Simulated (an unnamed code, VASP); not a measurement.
**One calculation of RbBr, two programs**

```xyz
2
Lattice="0.0000 2.8315 2.8315 2.8315 0.0000 2.8315 2.8315 2.8315 0.0000" Properties=species:S:1:pos:R:3 pbc="T T T"
Rb    0.0000    0.0000    0.0000
Br    2.8315    2.8315    2.8315
```

Change from the starting cell: volume scaled by 0.55, PAW files.

Alike in both runs: task electric field gradients; functional r2SCAN; k mesh 7 × 7 × 7; occupations fermi-dirac, width 0.03 eV; no spin polarisation.

|  | VASP | unnamed code |
| --- | --- | --- |
| version | VASP 6.6.1 | unnamed code |
| potentials or method | VASP PAW PBE potentials, release 64 (Rb_sv, Br) | PAW with the unnamed code's default frozen-core files, scalar-relativistic |
| plane-wave cutoff (eV) | 520 | 500 |
| valence electrons in the cell | 16 | 16 |

The unnamed code gave:

- gap on the k mesh at the Fermi level (eV): 4.48
- pressure (GPa): 38.5

Which values does VASP return?

gap on the k mesh at the Fermi level (eV): 4.47; pressure (GPa): 38.9.

VASP's potentials were made for PBE, not for r2SCAN. Both programs put the cell under a high pressure, so it lies far from rest at this level. With one functional, cell and mesh, what is left measures potentials, basis and numerics.

How long it took:

- unnamed code: 3.5 s of wall time on 1 thread of an Intel Xeon Platinum 8488C (Sapphire Rapids), started by `dft run input.yaml --threads 1 --pin off --max-ram 2048MiB --backend cpu --events-out ev --progress --plain --runs-dir out`.

Each time is that of a single run on a host shared with other jobs, which can slow it. A time includes anything else that the run computed. The unnamed code was a development build.
